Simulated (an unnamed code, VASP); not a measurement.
**Two plane-wave programs on FeO**

Contents of INCAR:

```
PREC     = Accurate       # precision mode
ENCUT    = 520            # plane-wave cutoff, eV
EDIFF    = 1E-8           # SCF threshold, eV
ISMEAR   = -1             # smearing method
SIGMA    = 0.08           # smearing width, eV
LREAL    = F              # projectors in reciprocal space
LASPH    = T              # aspherical terms in the spheres
NELM     = 150            # most SCF steps
ALGO     = Normal         # electronic algorithm
ISIF     = 2              # what is computed and relaxed
LWAVE    = F              # write WAVECAR
LCHARG   = F              # write CHGCAR
ISPIN    = 2              # spin polarisation
MAGMOM   = 3 0            # initial moments
LORBIT   = 11             # projections on sites
LMAXMIX  = 4              # l up to which the mixer works
GGA      = PE             # functional
LEFG     = T            
NBANDS   = 18             # bands
```

File KPOINTS:

```
regular mesh
0
Gamma
  16 16 16
```

POSCAR

```
FeO
1.0
    0.0000000000      2.1331878732      2.1331878732
    2.1331878732      0.0000000000      2.1331878732
    2.1331878732      2.1331878732      0.0000000000
Fe O
1 1
Direct
    0.0000000000      0.0000000000      0.0000000000
    0.5000000000      0.5000000000      0.5000000000
```

Input for the unnamed code:

```yaml
crystal:
  lattice:
    - [0.0, 2.1331878732, 2.1331878732]
    - [2.1331878732, 0.0, 2.1331878732]
    - [2.1331878732, 2.1331878732, 0.0]
  atoms:
    - { symbol: Fe, position: [0.0, 0.0, 0.0], spin: 3.0 }
    - { symbol: O, position: [0.5, 0.5, 0.5] }
magnetization:
  spin_polarized: true
kpoints:
  mp_grid: { grid: [16, 16, 16] }
scf:
  occupations: { method: fermi_dirac, width: 0.08 }
hamiltonian:
  xc: pbe
  pseudopotentials: { kind: paw }
output:
  forces: true
  stress: true
  eigenvalues: true
  efg: { contact_densities: true }
```

Change from the starting cell: volume scaled by 0.97, PAW files.

Alike in both runs: task electric field gradients; functional PBE; k mesh 16 × 16 × 16; occupations fermi-dirac, width 0.08 eV; collinear spin.

|  | VASP | unnamed code |
| --- | --- | --- |
| version | VASP 6.6.1 | unnamed code |
| potentials or method | VASP PAW PBE potentials, release 64 (Fe, O) | PAW with the unnamed code's default frozen-core files, scalar-relativistic |
| plane-wave cutoff (eV) | 520 | 420 |
| valence electrons in the cell | 14 | 22 |

```tsv
	VASP	unnamed code	unnamed code less VASP
pressure (GPa)	6.2	6.0	-0.21
net moment per atom (μB)	2.00	2.00	0.000
size of the moment on the site where the two differ most (μB)	3.61	3.43	-0.179
```

Site moments also hang on the region over which each program counts them. VASP's potentials hold 14 valence electrons a cell and the unnamed code's 22, so a difference there can come from the potentials and not from the codes.
